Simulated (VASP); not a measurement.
# Hf4F in VASP: notebook

The runs below take Hf4F through single point, with PBE.

Everything below comes from runs of VASP 6.6.1. Logs are shortened: lines on timing, memory, paths and dates and some standing lists are left out, and cuts for length are marked.

## 1. The cell of the first run

The cell holds a slab with vacuum, 5 atoms: a = 3.205 Å, b = 3.205 Å, c = 24.528 Å, α = 90.00°, β = 90.00°, γ = 120.00°.

## 2. Single point, PBE

Contents of INCAR:

```
ALGO     = Normal         # electronic algorithm
AMIX     = 0.1          
AMIX_MAG = 0.4          
BMIX     = 1E-4         
BMIX_MAG = 1E-4         
DIPOL    = 0.5 0.5 0.376
EDIFF    = 1E-6           # SCF threshold, eV
ENCUT    = 640            # plane-wave cutoff, eV
GGA      = PE             # functional
GGA_COMPAT= False        
IDIPOL   = 3            
ISIF     = 2              # what is computed and relaxed
ISMEAR   = 0              # smearing method
KPAR     = 4            
LASPH    = True           # aspherical terms in the spheres
LCHARG   = False          # write CHGCAR
LDIPOL   = True         
LREAL    = False          # projectors in reciprocal space
LWAVE    = False          # write WAVECAR
NBANDS   = 32             # bands
NELM     = 300            # most SCF steps
NELMDL   = -8           
PREC     = Accurate       # precision mode
SIGMA    = 0.1            # smearing width, eV
```

Contents of KPOINTS:

```
k-points
0
Gamma
  9 9 1
```

Contents of POSCAR:

```
Hf4F
1.0
    3.2048170381      0.0000000000      0.0000000000
   -1.6024085190      2.7754529695      0.0000000000
    0.0000000000      0.0000000000     24.5281466259
Hf F
4 1
Direct
    0.6666666667      0.3333333333      0.1630779553
    0.3333333333      0.6666666667      0.2663815885
    0.6666666667      0.3333333333      0.3732987945
    0.3333333333      0.6666666667      0.4699966451
    1.0000000000      0.0000000000      0.6073898225
```

Potentials or basis: VASP PAW PBE potentials, release 64 (Hf_pv, F).

Launch:

```console
$ cat potpaw_PBE.64/Hf_pv/POTCAR potpaw_PBE.64/F/POTCAR > POTCAR
$ mpirun -np 4 vasp_std > vasp.out
```

OUTCAR:

```text
AMIX = 0.1
   AMIX_MAG = 0.4
   EDIFF = 1E-6
   ENCUT = 640
   GGA = PE
   ISIF = 2
   ISMEAR = 0
   LASPH = True
   LREAL = False
   NELM = 300
   NELMDL = -8
   PREC = Accurate

 ion  position               nearest neighbor table
   1  0.667  0.333  0.163-   2 3.14   2 3.14   2 3.14
   2  0.333  0.667  0.266-   1 3.14   1 3.14   1 3.14   3 3.21   3 3.21   3 3.21
   3  0.667  0.333  0.373-   4 3.01   4 3.01   4 3.01   2 3.21   2 3.21   2 3.21
   4  0.333  0.667  0.470-   3 3.01   3 3.01   3 3.01
   5  0.000  0.000  0.607-

  LATTYP: Found a hexagonal cell.
 ALAT       =     3.2048170381
 C/A-ratio  =     7.6535247829

  Lattice vectors:

 A1 = (   3.2048170381,   0.0000000000,   0.0000000000)
 A2 = (  -1.6024085190,   2.7754529695,   0.0000000000)
 A3 = (   0.0000000000,   0.0000000000,  24.5281466259)

Analysis of symmetry for initial positions (statically):
=====================================================================
 Subroutine PRICEL returns:
 Original cell was already a primitive cell.

 Routine SETGRP: Setting up the symmetry group for a
 hexagonal supercell.

 Subroutine GETGRP returns: Found  6 space group operations
 (whereof  6 operations were pure point group operations)
 out of a pool of 24 trial point group operations.

The static configuration has the point symmetry C_3v.

Analysis of symmetry for dynamics (positions and initial velocities):
=====================================================================
 Subroutine PRICEL returns:
 Original cell was already a primitive cell.

 Routine SETGRP: Setting up the symmetry group for a
 hexagonal supercell.

 Subroutine GETGRP returns: Found  6 space group operations
 (whereof  6 operations were pure point group operations)
 out of a pool of 24 trial point group operations.

The dynamic configuration has the point symmetry C_3v.

 Subroutine INISYM returns: Found  6 space group operations
 (whereof  6 operations are pure point group operations),
 and found     1 'primitive' translations

----------------------------------------------------------------------------------------

                                     Primitive cell

  volume of cell :     218.1734

  direct lattice vectors                    reciprocal lattice vectors
     3.204817038  0.000000000  0.000000000     0.312030293  0.180150774  0.000000000
    -1.602408519  2.775452969  0.000000000     0.000000000  0.360301548  0.000000000
     0.000000000  0.000000000 24.528146626     0.000000000  0.000000000  0.040769489

  length of vectors
     3.204817038  3.204817038 24.528146626     0.360301548  0.360301548  0.040769489

  position of ions in fractional coordinates (direct lattice)
     0.666666667  0.333333333  0.163077955
     0.333333333  0.666666667  0.266381589
     0.666666667  0.333333333  0.373298795
     0.333333333  0.666666667  0.469996645
     0.000000000  0.000000000  0.607389822

  ion indices of the primitive-cell ions
   primitive index   ion index
                 1           1
                 2           2
                 3           3
                 4           4
                 5           5

----------------------------------------------------------------------------------------

 KPOINTS: k-points

Automatic generation of k-mesh.
 Grid dimensions read from file:
 generate k-points for:    9    9    1

 Generating k-lattice:

  Cartesian coordinates                     Fractional coordinates (reciprocal lattice)
     0.034670033  0.020016753  0.000000000     0.111111111 -0.000000000  0.000000000
     0.000000000  0.040033505  0.000000000     0.000000000  0.111111111  0.000000000
     0.000000000  0.000000000  0.040769489     0.000000000  0.000000000  1.000000000

  Length of vectors
     0.040033505  0.040033505  0.040769489

  Shift w.r.t. Gamma in fractional coordinates (k-lattice)
     0.000000000  0.000000000  0.000000000

 Subroutine IBZKPT returns following result:
 ===========================================

 Found     12 irreducible k-points:

 Following reciprocal coordinates:
            Coordinates               Weight
  0.000000  0.000000  0.000000      1.000000
  0.111111 -0.000000  0.000000      6.000000
  0.222222 -0.000000  0.000000      6.000000
  0.333333 -0.000000  0.000000      6.000000
  0.444444 -0.000000  0.000000      6.000000
  0.111111  0.111111  0.000000      6.000000
  0.222222  0.111111  0.000000     12.000000
  0.333333  0.111111  0.000000     12.000000
  0.444444  0.111111  0.000000      6.000000
  0.222222  0.222222  0.000000      6.000000
  0.333333  0.222222  0.000000     12.000000
  0.333333  0.333333  0.000000      2.000000
   k-points           NKPTS =     12   k-points in BZ     NKDIM =     12   number of bands    NBANDS=     32
   number of dos      NEDOS =    301   number of ions     NIONS =      5
   total plane-waves  NPLWV = 164640
   dimension x,y,z NGX =    28 NGY =   28 NGZ =  210
   dimension x,y,z NGXF=    56 NGYF=   56 NGZF=  420
   ions per type =               4   1
   NGX,Y,Z   is equivalent  to a cutoff of  14.52, 14.52, 14.23 a.u.
   NGXF,Y,Z  is equivalent  to a cutoff of  29.05, 29.05, 28.47 a.u.
 SYSTEM =  unknown system
   PREC   = accura    normal or accurate (medium, high low for compatibility)
   ISTART =      0    job   : 0-new  1-cont  2-samecut
   ICHARG =      2    charge: 1-file 2-atom 10-const
   ISPIN  =      1    spin polarized calculation?
   LNONCOLLINEAR =      F non collinear calculations
   LSORBIT =      F    spin-orbit coupling
   LASPH  =      T    aspherical Exc in radial PAW
   ENCUT  =  640.0 eV  47.04 Ry    6.86 a.u.   6.61  6.61 50.60*2*pi/ulx,y,z
   NELM   =    300;   NELMIN=  2; NELMDL= -8     # of ELM steps
   EDIFF  = 0.1E-05   stopping-criterion for ELM
   LREAL  =      F    real-space projection
   EDIFFG = 0.1E-04   stopping-criterion for IOM
   NSW    =      0    number of steps for IOM
   IBRION =     -1    ionic relax: 0-MD 1-quasi-New 2-CG
   NFREE  =      0    steps in history (QN), initial steepest desc. (CG)
   ISIF   =      2    stress and relaxation
   ISYM   =      2    0-nonsym 1-usesym 2-fastsym
   POTIM  = 0.5000    time-step for ionic-motion
   TEBEG  =    0.0;   TEEND  =   0.0 temperature during run
   PSTRESS=    0.0 pullay stress
   NELECT =      47.0000    total number of electrons
   NUPDOWN=      -1.0000    fix difference up-down
   EMIN   =  10.00;   EMAX   =-10.00  energy-range for DOS
   EFERMI =   0.00;   METHOD = LEGACY
   ISMEAR =     0;   SIGMA  =   0.10  broadening in eV -4-tet -1-fermi 0-gaus
   EFERMI_NEDOS =   21; number of points for ismear=-14 and -15
   IALGO  =     38    algorithm
   IMIX   =      4    mixing-type and parameters
     AMIX     =   0.10;   BMIX     =  0.00
     AMIX_MAG =   0.40;   BMIX_MAG =  0.00
  volume/ion in A,a.u.               =      43.63       294.46
  Fermi-wavevector in a.u.,A,eV,Ry     =   0.981387  1.854552 13.104041  0.963120
  Thomas-Fermi vector in A             =   2.112389
   LORBIT       =      0    0 simple, 1 ext, 2 COOP (PROOUT), +10 PAW based schemes
   GGA     = PE    functional components
   LHFCALC =     F    Hartree Fock is set to
   AEXX    =    0.0000 exact exchange contribution
   IVDW    =     0    specifies the selected vdW correction
   LEPSILON=     F    determine dielectric tensor
   LRPA    =     F    only Hartree local field effects (RPA)
 non-spin polarized calculation
 Gauss-broadening in eV      SIGMA  =   0.10
  energy-cutoff  :      640.00
  volume of cell :      218.17
 maximum number of plane-waves:      8117
 NGX is ok and might be reduce to    28

 dipolmoment           0.000000      0.000000     -0.174223 electrons x Angstroem

 number of electron      47.0000005 magnetization

 dipolmoment           0.000000      0.000000      0.322395 electrons x Angstroem

 Free energy of the ion-electron system (eV)
  ---------------------------------------------------
  ext. energy  EPLUGINS =         0.00000000
  ---------------------------------------------------
  free energy    TOTEN  =       -39.38320410 eV

  energy without entropy =      -39.31813423  energy(sigma->0) =      -39.35066917

 E-fermi :  -2.1717     XC(G=0):  -6.0263

 val. band max:       -2.1730426960   @ k =   0.2222  -0.0000   0.0000
 cond. band min:      -2.1667319574   @ k =   0.2222  -0.0000   0.0000
 fundamental gap:      0.0063107386
 Fermi energy:        -2.1716799896

 k-point     1 :       0.0000    0.0000    0.0000
  band No.  band energies     occupation
      1     -33.4548      2.00000
      2     -33.2874      2.00000
      3     -32.9046      2.00000
      4     -32.9046      2.00000
      5     -32.7887      2.00000
      6     -32.7887      2.00000
[... 24 lines left out ...]
     31      -0.4403      0.00000
     32      -0.4403      0.00000

 k-point     2 :       0.1111   -0.0000    0.0000
  band No.  band energies     occupation
      1     -33.4394      2.00000
      2     -33.2740      2.00000
      3     -32.9793      2.00000
      4     -32.9206      2.00000
      5     -32.8651      2.00000
      6     -32.8042      2.00000
[... 24 lines left out ...]
     31      -0.5248      0.00000
     32      -0.1708      0.00000

 k-point     3 :       0.2222   -0.0000    0.0000
  band No.  band energies     occupation
      1     -33.4032      2.00000
      2     -33.2415      2.00000
      3     -33.1508      2.00000
      4     -33.0288      2.00000
      5     -32.9606      2.00000
      6     -32.8432      2.00000
[... 24 lines left out ...]
     31       0.0197      0.00000
     32       0.2131      0.00000

 k-point     4 :       0.3333   -0.0000    0.0000
  band No.  band energies     occupation
      1     -33.3792      2.00000
      2     -33.3247      2.00000
      3     -33.2260      2.00000
      4     -33.1899      2.00000
      5     -33.0057      2.00000
      6     -32.8871      2.00000
[... 24 lines left out ...]
     31       0.6134      0.00000
     32       1.1730      0.00000

 k-point     5 :       0.4444   -0.0000    0.0000
  band No.  band energies     occupation
      1     -33.4591      2.00000
      2     -33.3461      2.00000
      3     -33.3247      2.00000
      4     -33.1953      2.00000
      5     -33.0349      2.00000
      6     -32.9156      2.00000
[... 164 lines left out ...]
     31       1.0287      0.00000
     32       1.6076      0.00000

 k-point    10 :       0.2222    0.2222    0.0000
  band No.  band energies     occupation
      1     -33.3697      2.00000
      2     -33.3224      2.00000
      3     -33.2255      2.00000
      4     -33.1800      2.00000
      5     -33.1096      2.00000
      6     -32.9901      2.00000
[... 24 lines left out ...]
     31       0.5991      0.00000
     32       0.8192      0.00000

 k-point    11 :       0.3333    0.2222    0.0000
  band No.  band energies     occupation
      1     -33.3916      2.00000
      2     -33.3255      2.00000
      3     -33.2587      2.00000
      4     -33.1839      2.00000
      5     -33.1715      2.00000
      6     -33.0589      2.00000
[... 24 lines left out ...]
     31       0.8012      0.00000
     32       1.3936      0.00000

 k-point    12 :       0.3333    0.3333    0.0000
  band No.  band energies     occupation
      1     -33.3232      2.00000
      2     -33.3170      2.00000
      3     -33.2921      2.00000
      4     -33.1881      2.00000
      5     -33.1693      2.00000
      6     -33.1629      2.00000
[... 24 lines left out ...]
     31       0.9151      0.00000
     32       1.5512      0.00000

------------------------ aborting loop because EDIFF is reached ----------------------------------------

 vacuum level on the upper side and lower side of the slab       (xc-potential included)         3.123        -3.359

  FORCE on cell =-STRESS in cart. coord.  units (eV):
  Direction    XX          YY          ZZ          XY          YZ          ZX
  --------------------------------------------------------------------------------------
  -------------------------------------------------------------------------------------
  Total       -1.5019567     -1.5019567     -5.9668076     -0.0000000      0.0000000      0.0000000
  in kB      -11.0297621    -11.0297621    -43.8178199     -0.0000000      0.0000000      0.0000000
  external PRESSURE =     -21.9591147 kB  Pullay stress =       0.0000000 kB

 VOLUME and BASIS-vectors are now :
 -----------------------------------------------------------------------------
  energy-cutoff  :      640.00
  volume of cell :      218.17
      direct lattice vectors                 reciprocal lattice vectors
     3.204817038  0.000000000  0.000000000     0.312030293  0.180150774  0.000000000
    -1.602408519  2.775452969  0.000000000     0.000000000  0.360301548  0.000000000
     0.000000000  0.000000000 24.528146626     0.000000000  0.000000000  0.040769489

 POSITION                                       TOTAL-FORCE (eV/Angst)
 -----------------------------------------------------------------------------------
      1.60241      0.92515      4.00000        -0.000000      0.000000      0.721522
     -0.00000      1.85030      6.53385        -0.000000     -0.000000     -0.733586
      1.60241      0.92515      9.15633         0.000000     -0.000000     -0.016943
     -0.00000      1.85030     11.52815         0.000000      0.000000      1.292007
      0.00000      0.00000     14.89815        -0.000000      0.000000     -1.263000
 -----------------------------------------------------------------------------------
    total drift:                               -0.000000     -0.000000     -0.002429

  FREE ENERGIE OF THE ION-ELECTRON SYSTEM (eV)
  ---------------------------------------------------
  free  energy   TOTEN  =       -39.3832041012 eV

  energy  without entropy=      -39.3181342322  energy(sigma->0) =      -39.35066917

 vacuum level on the upper side and lower side of the slab         8.674         2.060
```

Wall time 13 min (4 MPI ranks of AMD EPYC 7R43 (Zen 3), shared host); peak memory 0.39 GiB.

What came out:

- Free energy: -39.3832 eV
- Largest force: 1.292 eV/Å
- Band gap on the k mesh: zero (an odd number of electrons rules out a gap without spin polarisation)

Forces on the atoms (eV/Å):
```
Hf   0.000  0.000  0.722
Hf   0.000  0.000 -0.734
Hf   0.000  0.000 -0.017
Hf   0.000  0.000  1.292
F    0.000  0.000 -1.263
```

Levels at points of the mesh, in eV from the Fermi level:
```tsv
k point	band 20	band 21	band 22	band 23	band 24	band 25	band 26	band 27
(0.00, 0.00, 0.00)	0.08	0.08	0.26	0.70	0.96	0.96	1.17	1.17
```

Caveat: spin-orbit coupling is left out, which moves the levels of the heavy elements.

## 3. Single point, PBE

Contents of INCAR:

```
SYSTEM = Hf4F
PREC = Accurate
ENCUT = 640
EDIFF = 1E-6
ISMEAR = 0
SIGMA = 0.1
LREAL = .FALSE.
LASPH = .TRUE.
NELM = 300
ALGO = Normal
ISIF = 2
LWAVE = .FALSE.
LCHARG = .FALSE.
LDIPOL = .TRUE.
IDIPOL = 3
DIPOL = 0.5 0.5 0.366
GGA = PE
NBANDS = 32
GGA_COMPAT = .FALSE.
NELMDL = -8
AMIX = 0.1
BMIX = 1E-4
AMIX_MAG = 0.4
BMIX_MAG = 1E-4
KPAR = 4
```

Contents of KPOINTS:

```
Automatic mesh
0
G
  9 9 1
  0 0 0
```

POSCAR, as its differences from that of step 2:

```diff
@@ -12,2 +12,2 @@
     0.3333333333      0.6666666667      0.4699966451
-    1.0000000000      0.0000000000      0.6073898225
+    1.0000000000      0.0000000000      0.5552048768
```

Potentials or basis: VASP PAW PBE potentials, release 64 (Hf_pv, F).

Launch:

```console
$ cat potpaw_PBE.64/Hf_pv/POTCAR potpaw_PBE.64/F/POTCAR > POTCAR
$ mpirun -np 4 vasp_std > vasp.out
```

It took 8.5 min on 4 MPI ranks of Intel Xeon 6975P-C (Granite Rapids), shared host; peak memory 0.43 GiB.

Results (log left out):

```yaml
Free_energy: -42.9702 eV
Largest_force: 4.126 eV/Å
Band_gap_on_the_k_mesh: zero (an odd number of electrons rules out a gap without spin polarisation)
```

Forces on the atoms (eV/Å):
```
Hf   0.000  0.000  0.713
Hf   0.000  0.000 -0.753
Hf   0.000  0.000 -0.205
Hf   0.000  0.000  4.126
F    0.000  0.000 -3.882
```

Levels at points of the mesh, in eV from the Fermi level:
```
           k point  band 20  band 21  band 22  band 23  band 24  band 25  band 26  band 27
(0.00, 0.00, 0.00)    -1.87    -0.13     0.27     0.69     0.97     0.97     1.16     1.16
```

Caveat: spin-orbit coupling is left out, which moves the levels of the heavy elements.
